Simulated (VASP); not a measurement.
# N (Fd-3m) in VASP: further runs

N is run at these levels: PBE; tasks: single point.

Program: VASP 6.6.1. These are calculated values, not measurements. Logs are shortened: lines on timing, memory, paths and dates and some standing lists are left out, and cuts for length are marked.

## Step 1: The cell of the first run

It takes space group Fd-3m (No. 227, cubic). Conventional cell: a = 4.187 Å, b = 4.187 Å, c = 4.187 Å, α = 90.00°, β = 90.00°, γ = 90.00°. N (site symmetry -43m) has 4 N at 1.81 Å within 2.4 Å.

## Step 2: Single point, PBE

Contents of INCAR:

```
SYSTEM = N
ALGO     = Normal         ! electronic algorithm
EDIFF    = 1E-6           ! SCF threshold, eV
ENCUT    = 600            ! plane-wave cutoff, eV
GGA      = PE             ! functional
GGA_COMPAT= .FALSE.      
ISIF     = 2              ! what is computed and relaxed
ISMEAR   = -1             ! smearing method
LASPH    = .TRUE.         ! aspherical terms in the spheres
LCHARG   = .FALSE.        ! write CHGCAR
LREAL    = .FALSE.        ! projectors in reciprocal space
LWAVE    = .FALSE.        ! write WAVECAR
NBANDS   = 12             ! bands
NELM     = 120            ! most SCF steps
PREC     = Accurate       ! precision mode
SIGMA    = 0.1            ! smearing width, eV
```

Contents of KPOINTS:

```
k-points
0
G
  4 4 4
  0 0 0
```

Contents of POSCAR:

```
N
1.0
   -2.0936367330      0.0000000000      2.0936367330
    0.0000000000      2.0936367330      2.0936367330
   -2.0936367330      2.0936367330      0.0000000000
N
2
Direct
    0.0000000000      0.0000000000      0.0000000000
    0.2500000000      0.2500000000      0.2500000000
```

Potentials or basis: VASP PAW PBE potentials, release 64 (N).

The run is started by

```bash
cat potpaw_PBE.64/N/POTCAR > POTCAR
mpirun -np 1 vasp_std > vasp.out
```

OUTCAR:

```text
SYSTEM = N
   EDIFF = 1E-6
   ENCUT = 600
   GGA = PE
   ISIF = 2
   ISMEAR = -1
   LASPH = .TRUE.
   LREAL = .FALSE.
   NELM = 120
   PREC = Accurate

 ion  position               nearest neighbor table
   1  0.000  0.000  0.000-
   2  0.250  0.250  0.250-

  LATTYP: Found a face centered cubic cell.
 ALAT       =     4.1872734660

  Lattice vectors:

 A1 = (  -2.0936367330,   0.0000000000,   2.0936367330)
 A2 = (   0.0000000000,   2.0936367330,   2.0936367330)
 A3 = (  -2.0936367330,   2.0936367330,   0.0000000000)

Analysis of symmetry for initial positions (statically):
=====================================================================
 Subroutine PRICEL returns:
 Original cell was already a primitive cell.

 Routine SETGRP: Setting up the symmetry group for a
 face centered cubic supercell.

 Subroutine GETGRP returns: Found 48 space group operations
 (whereof 24 operations were pure point group operations)
 out of a pool of 48 trial point group operations.

The static configuration has the point symmetry T_d .
 The point group associated with its full space group is O_h .

Analysis of symmetry for dynamics (positions and initial velocities):
=====================================================================
 Subroutine PRICEL returns:
 Original cell was already a primitive cell.

 Routine SETGRP: Setting up the symmetry group for a
 face centered cubic supercell.

 Subroutine GETGRP returns: Found 48 space group operations
 (whereof 24 operations were pure point group operations)
 out of a pool of 48 trial point group operations.

The dynamic configuration has the point symmetry T_d .
 The point group associated with its full space group is O_h .

 Subroutine INISYM returns: Found 48 space group operations
 (whereof 24 operations are pure point group operations),
 and found     1 'primitive' translations

----------------------------------------------------------------------------------------

                                     Primitive cell

  volume of cell :      18.3541

  direct lattice vectors                    reciprocal lattice vectors
    -2.093636733  0.000000000  2.093636733    -0.238818890 -0.238818890  0.238818890
     0.000000000  2.093636733  2.093636733     0.238818890  0.238818890  0.238818890
    -2.093636733  2.093636733  0.000000000    -0.238818890  0.238818890 -0.238818890

  length of vectors
     2.960849462  2.960849462  2.960849462     0.413646451  0.413646451  0.413646451

  position of ions in fractional coordinates (direct lattice)
     0.000000000  0.000000000  0.000000000
     0.250000000  0.250000000  0.250000000

  ion indices of the primitive-cell ions
   primitive index   ion index
                 1           1
                 2           2

----------------------------------------------------------------------------------------

 KPOINTS: k-points

Automatic generation of k-mesh.
 Grid dimensions read from file:
 generate k-points for:    4    4    4

 Generating k-lattice:

  Cartesian coordinates                     Fractional coordinates (reciprocal lattice)
    -0.059704722 -0.059704722  0.059704722     0.250000000  0.000000000  0.000000000
     0.059704722  0.059704722  0.059704722     0.000000000  0.250000000  0.000000000
    -0.059704722  0.059704722 -0.059704722     0.000000000  0.000000000  0.250000000

  Length of vectors
     0.103411613  0.103411613  0.103411613

  Shift w.r.t. Gamma in fractional coordinates (k-lattice)
     0.000000000  0.000000000  0.000000000

 Subroutine IBZKPT returns following result:
 ===========================================

 Found      8 irreducible k-points:

 Following reciprocal coordinates:
            Coordinates               Weight
  0.000000  0.000000  0.000000      1.000000
  0.250000  0.000000  0.000000      8.000000
  0.500000  0.000000  0.000000      4.000000
  0.250000  0.250000  0.000000      6.000000
  0.500000  0.250000  0.000000     24.000000
 -0.250000  0.250000  0.000000     12.000000
  0.500000  0.500000  0.000000      3.000000
 -0.250000  0.500000  0.250000      6.000000
   k-points           NKPTS =      8   k-points in BZ     NKDIM =      8   number of bands    NBANDS=     12
   number of dos      NEDOS =    301   number of ions     NIONS =      2
   total plane-waves  NPLWV =  13824
   dimension x,y,z NGX =    24 NGY =   24 NGZ =   24
   dimension x,y,z NGXF=    48 NGYF=   48 NGZF=   48
   ions per type =               2
   NGX,Y,Z   is equivalent  to a cutoff of  13.48, 13.48, 13.48 a.u.
   NGXF,Y,Z  is equivalent  to a cutoff of  26.95, 26.95, 26.95 a.u.
 SYSTEM =  N
   PREC   = accura    normal or accurate (medium, high low for compatibility)
   ISTART =      0    job   : 0-new  1-cont  2-samecut
   ICHARG =      2    charge: 1-file 2-atom 10-const
   ISPIN  =      1    spin polarized calculation?
   LNONCOLLINEAR =      F non collinear calculations
   LSORBIT =      F    spin-orbit coupling
   LASPH  =      T    aspherical Exc in radial PAW
   ENCUT  =  600.0 eV  44.10 Ry    6.64 a.u.   5.91  5.91  5.91*2*pi/ulx,y,z
   NELM   =    120;   NELMIN=  2; NELMDL= -5     # of ELM steps
   EDIFF  = 0.1E-05   stopping-criterion for ELM
   LREAL  =      F    real-space projection
   EDIFFG = 0.1E-04   stopping-criterion for IOM
   NSW    =      0    number of steps for IOM
   IBRION =     -1    ionic relax: 0-MD 1-quasi-New 2-CG
   NFREE  =      0    steps in history (QN), initial steepest desc. (CG)
   ISIF   =      2    stress and relaxation
   ISYM   =      2    0-nonsym 1-usesym 2-fastsym
   POTIM  = 0.5000    time-step for ionic-motion
   TEBEG  =    0.0;   TEEND  =   0.0 temperature during run
   PSTRESS=    0.0 pullay stress
   NELECT =      10.0000    total number of electrons
   NUPDOWN=      -1.0000    fix difference up-down
   EMIN   =  10.00;   EMAX   =-10.00  energy-range for DOS
   EFERMI =   0.00;   METHOD = LEGACY
   ISMEAR =    -1;   SIGMA  =   0.10  broadening in eV -4-tet -1-fermi 0-gaus
   EFERMI_NEDOS =   21; number of points for ismear=-14 and -15
   IALGO  =     38    algorithm
   IMIX   =      4    mixing-type and parameters
     AMIX     =   0.40;   BMIX     =  1.00
     AMIX_MAG =   1.60;   BMIX_MAG =  1.00
  volume/ion in A,a.u.               =       9.18        61.93
  Fermi-wavevector in a.u.,A,eV,Ry     =   1.337099  2.526750 24.324948  1.787833
  Thomas-Fermi vector in A             =   2.465674
   LORBIT       =      0    0 simple, 1 ext, 2 COOP (PROOUT), +10 PAW based schemes
   GGA     = PE    functional components
   LHFCALC =     F    Hartree Fock is set to
   AEXX    =    0.0000 exact exchange contribution
   IVDW    =     0    specifies the selected vdW correction
   LEPSILON=     F    determine dielectric tensor
   LRPA    =     F    only Hartree local field effects (RPA)
 non-spin polarized calculation
  energy-cutoff  :      600.00
  volume of cell :       18.35
 maximum number of plane-waves:       620
   NGX = 11   NGY = 11   NGZ = 11

 number of electron      10.0000001 magnetization

 Free energy of the ion-electron system (eV)
  ---------------------------------------------------
  ext. energy  EPLUGINS =         0.00000000
  ---------------------------------------------------
  free energy    TOTEN  =       -10.62009412 eV

  energy without entropy =      -10.59725107  energy(sigma->0) =      -10.60867259

 E-fermi :   3.8841     XC(G=0): -10.9955

 val. band max:        3.8341021146   @ k =   0.2500   0.2500   0.0000
 cond. band min:       4.7865938944   @ k =   0.0000   0.0000   0.0000
 fundamental gap:      0.9524917798
 Fermi energy:         3.8840988447

 k-point     1 :       0.0000    0.0000    0.0000
  band No.  band energies     occupation
      1     -16.1899      2.00000
      2      -1.8099      2.00000
      3       0.6784      2.00000
      4       0.6784      2.00000
      5       0.6784      2.00000
      6       4.7866      0.00024
      7       4.7866      0.00024
      8       4.7866      0.00024
      9      15.1300      0.00000
     10      26.5211      0.00000
     11      26.5232      0.00000
     12      26.7858      0.00000

 k-point     2 :       0.2500    0.0000    0.0000
  band No.  band energies     occupation
      1     -15.1670      2.00000
      2      -5.6355      2.00000
      3      -0.1464      2.00000
      4      -0.1464      2.00000
      5       1.2378      2.00000
      6       5.8267      0.00000
      7       5.8267      0.00000
      8       6.7316      0.00000
      9      16.6535      0.00000
     10      23.0603      0.00000
     11      23.2419      0.00000
     12      23.2419      0.00000

 k-point     3 :       0.5000    0.0000    0.0000
  band No.  band energies     occupation
      1     -13.4151      2.00000
      2      -8.9502      2.00000
      3      -0.7260      2.00000
      4      -0.7260      2.00000
      5       0.8905      2.00000
      6       6.5239      0.00000
      7       6.5239      0.00000
      8       8.8927      0.00000
      9      17.8915      0.00000
     10      20.1539      0.00000
     11      23.4126      0.00000
     12      23.4126      0.00000

 k-point     4 :       0.2500    0.2500    0.0000
  band No.  band energies     occupation
      1     -14.7965      2.00000
      2      -6.0054      2.00000
      3      -1.2191      2.00000
      4      -1.2191      2.00000
      5       3.4457      1.97536
      6       3.8341      1.24490
      7       7.2197      0.00000
      8       7.2197      0.00000
      9      17.1956      0.00000
     10      18.2979      0.00000
     11      28.6362      0.00000
     12      28.7825      0.00000

 k-point     5 :       0.5000    0.2500    0.0000
  band No.  band energies     occupation
      1     -12.8392      2.00000
      2      -9.0486      2.00000
      3      -2.9598      2.00000
      4      -1.6646      2.00000
      5       3.4327      1.97833
      6       5.6799      0.00000
      7       7.9161      0.00000
      8       8.3797      0.00000
      9      17.0888      0.00000
     10      18.1904      0.00000
     11      25.2111      0.00000
     12      27.1449      0.00000

 k-point     6 :      -0.2500    0.2500    0.0000
  band No.  band energies     occupation
      1     -13.6386      2.00000
      2      -8.0100      2.00000
      3      -3.0398      2.00000
      4      -0.7849      2.00000
      5       3.0701      1.99942
      6       6.7027      0.00000
      7       6.7615      0.00000
      8       7.8226      0.00000
      9      17.0213      0.00000
     10      19.8357      0.00000
     11      22.1673      0.00000
     12      27.8102      0.00000

 k-point     7 :       0.5000    0.5000    0.0000
  band No.  band energies     occupation
      1     -11.0234      2.00000
      2     -11.0234      2.00000
      3      -2.3857      2.00000
      4      -2.3857      2.00000
      5       3.6196      1.86745
      6       3.6196      1.86745
      7       9.0741      0.00000
      8       9.0741      0.00000
      9      17.3321      0.00000
     10      17.3321      0.00000
     11      28.3344      0.00000
     12      28.3344      0.00000

 k-point     8 :      -0.2500    0.5000    0.2500
  band No.  band energies     occupation
      1     -10.9355      2.00000
      2     -10.9355      2.00000
      3      -3.0786      2.00000
      4      -3.0786      2.00000
      5       5.3458      0.00000
      6       5.3458      0.00000
      7       8.1883      0.00000
      8       8.1883      0.00000
      9      17.1267      0.00000
     10      17.1267      0.00000
     11      26.7300      0.00000
     12      26.7300      0.00000

------------------------ aborting loop because EDIFF is reached ----------------------------------------

  FORCE on cell =-STRESS in cart. coord.  units (eV):
  Direction    XX          YY          ZZ          XY          YZ          ZX
  --------------------------------------------------------------------------------------
  -------------------------------------------------------------------------------------
  Total       -0.5426170     -0.5426170     -0.5426170      0.0000000      0.0000000      0.0000000
  in kB      -47.3663596    -47.3663596    -47.3663596      0.0000000      0.0000000      0.0000000
  external PRESSURE =     -47.3663596 kB  Pullay stress =       0.0000000 kB

 VOLUME and BASIS-vectors are now :
 -----------------------------------------------------------------------------
  energy-cutoff  :      600.00
  volume of cell :       18.35
      direct lattice vectors                 reciprocal lattice vectors
    -2.093636733  0.000000000  2.093636733    -0.238818890 -0.238818890  0.238818890
     0.000000000  2.093636733  2.093636733     0.238818890  0.238818890  0.238818890
    -2.093636733  2.093636733  0.000000000    -0.238818890  0.238818890 -0.238818890

 POSITION                                       TOTAL-FORCE (eV/Angst)
 -----------------------------------------------------------------------------------
      0.00000      0.00000      0.00000        -0.000000     -0.000000     -0.000000
     -1.04682      1.04682      1.04682         0.000000      0.000000      0.000000
 -----------------------------------------------------------------------------------
    total drift:                                0.000000     -0.000000      0.000000

  FREE ENERGIE OF THE ION-ELECTRON SYSTEM (eV)
  ---------------------------------------------------
  free  energy   TOTEN  =       -10.6200941155 eV

  energy  without entropy=      -10.5972510693  energy(sigma->0) =      -10.60867259
```

Wall time 2.8 s (1 thread of Intel Xeon 8481C, shared host); peak memory 0.12 GiB.

Results:

```
Free energy            : -10.6201 eV
Pressure               : -4.7 GPa
Band gap on the k mesh : zero (bands 5 and 6 overlap by 1.73 eV)
```

Caveat: the k points lie up to 0.65 Å⁻¹ apart, too coarse for converged energies and pressures of a metal.

## Step 3: Single point, PBE

Contents of INCAR:

```
PREC = Accurate
ENCUT = 600
EDIFF = 1E-6
ISMEAR = -1
SIGMA = 0.1
LREAL = F
LASPH = T
NELM = 120
ALGO = Normal
ISIF = 2
LWAVE = F
LCHARG = F
GGA = PE
NBANDS = 12
GGA_COMPAT = F
```

Contents of KPOINTS:

```
regular mesh
0
Gamma
  4 4 4
```

POSCAR is that of step 2.

Potentials or basis: VASP PAW PBE potentials, release 64 (N).

The run is started by

```bash
cat potpaw_PBE.64/N/POTCAR > POTCAR
mpirun -np 1 vasp_std > vasp.out
```

OUTCAR:

```text
PREC = Accurate
   ENCUT = 600
   EDIFF = 1E-6
   ISMEAR = -1
   LREAL = F
   LASPH = T
   NELM = 120
   ISIF = 2
   GGA = PE

 ion  position               nearest neighbor table
   1  0.000  0.000  0.000-
   2  0.250  0.250  0.250-

  LATTYP: Found a face centered cubic cell.
 ALAT       =     4.1872734660

  Lattice vectors:

 A1 = (  -2.0936367330,   0.0000000000,   2.0936367330)
 A2 = (   0.0000000000,   2.0936367330,   2.0936367330)
 A3 = (  -2.0936367330,   2.0936367330,   0.0000000000)

Analysis of symmetry for initial positions (statically):
=====================================================================
 Subroutine PRICEL returns:
 Original cell was already a primitive cell.

 Routine SETGRP: Setting up the symmetry group for a
 face centered cubic supercell.

 Subroutine GETGRP returns: Found 48 space group operations
 (whereof 24 operations were pure point group operations)
 out of a pool of 48 trial point group operations.

The static configuration has the point symmetry T_d .
[... 154 lines left out ...]
      1     -16.1899      2.00000
      2      -1.8099      2.00000
      3       0.6784      2.00000
      4       0.6784      2.00000
      5       0.6784      2.00000
      6       4.7866      0.00024
      7       4.7866      0.00024
      8       4.7866      0.00024
      9      15.1300      0.00000
     10      26.5211      0.00000
     11      26.5232      0.00000
     12      26.7858      0.00000
[... 91 lines left out ...]
 k-point     8 :      -0.2500    0.5000    0.2500
  band No.  band energies     occupation
      1     -10.9355      2.00000
      2     -10.9355      2.00000
      3      -3.0786      2.00000
      4      -3.0786      2.00000
      5       5.3458      0.00000
      6       5.3458      0.00000
      7       8.1883      0.00000
      8       8.1883      0.00000
      9      17.1267      0.00000
     10      17.1267      0.00000
     11      26.7300      0.00000
     12      26.7300      0.00000

------------------------ aborting loop because EDIFF is reached ----------------------------------------

  FORCE on cell =-STRESS in cart. coord.  units (eV):
  Direction    XX          YY          ZZ          XY          YZ          ZX
  --------------------------------------------------------------------------------------
  -------------------------------------------------------------------------------------
  Total       -0.5426170     -0.5426170     -0.5426170      0.0000000      0.0000000      0.0000000
  in kB      -47.3663596    -47.3663596    -47.3663596      0.0000000      0.0000000      0.0000000
  external PRESSURE =     -47.3663596 kB  Pullay stress =       0.0000000 kB

 VOLUME and BASIS-vectors are now :
 -----------------------------------------------------------------------------
  energy-cutoff  :      600.00
  volume of cell :       18.35
      direct lattice vectors                 reciprocal lattice vectors
    -2.093636733  0.000000000  2.093636733    -0.238818890 -0.238818890  0.238818890
     0.000000000  2.093636733  2.093636733     0.238818890  0.238818890  0.238818890
    -2.093636733  2.093636733  0.000000000    -0.238818890  0.238818890 -0.238818890

 POSITION                                       TOTAL-FORCE (eV/Angst)
 -----------------------------------------------------------------------------------
      0.00000      0.00000      0.00000        -0.000000     -0.000000     -0.000000
     -1.04682      1.04682      1.04682         0.000000      0.000000      0.000000
 -----------------------------------------------------------------------------------
    total drift:                                0.000000     -0.000000      0.000000

  FREE ENERGIE OF THE ION-ELECTRON SYSTEM (eV)
  ---------------------------------------------------
  free  energy   TOTEN  =       -10.6200941155 eV

  energy  without entropy=      -10.5972510693  energy(sigma->0) =      -10.60867259
```

Run time: 2.8 s. Hardware: 1 thread of Intel Xeon (Emerald Rapids), shared host; peak memory 0.12 GiB.

What came out:

```
Free energy            : -10.6201 eV
Pressure               : -4.7 GPa
Band gap on the k mesh : zero (bands 5 and 6 overlap by 1.73 eV)
```

Levels at points of the mesh, in eV from the Fermi level:
```tsv
k point	band 2	band 3	band 4	band 5	band 6	band 7	band 8	band 9
(0.00, 0.00, 0.00)	-5.69	-3.21	-3.21	-3.21	0.90	0.90	0.90	11.25
(0.50, 0.00, 0.00)	-12.83	-4.61	-4.61	-2.99	2.64	2.64	5.01	14.01
(0.50, 0.50, 0.00)	-14.91	-6.27	-6.27	-0.26	-0.26	5.19	5.19	13.45
```

Caveat: the k points lie up to 0.65 Å⁻¹ apart, too coarse for converged energies and pressures of a metal.

The gap in the log of VASP goes by the Fermi energy; the results here count the filled bands.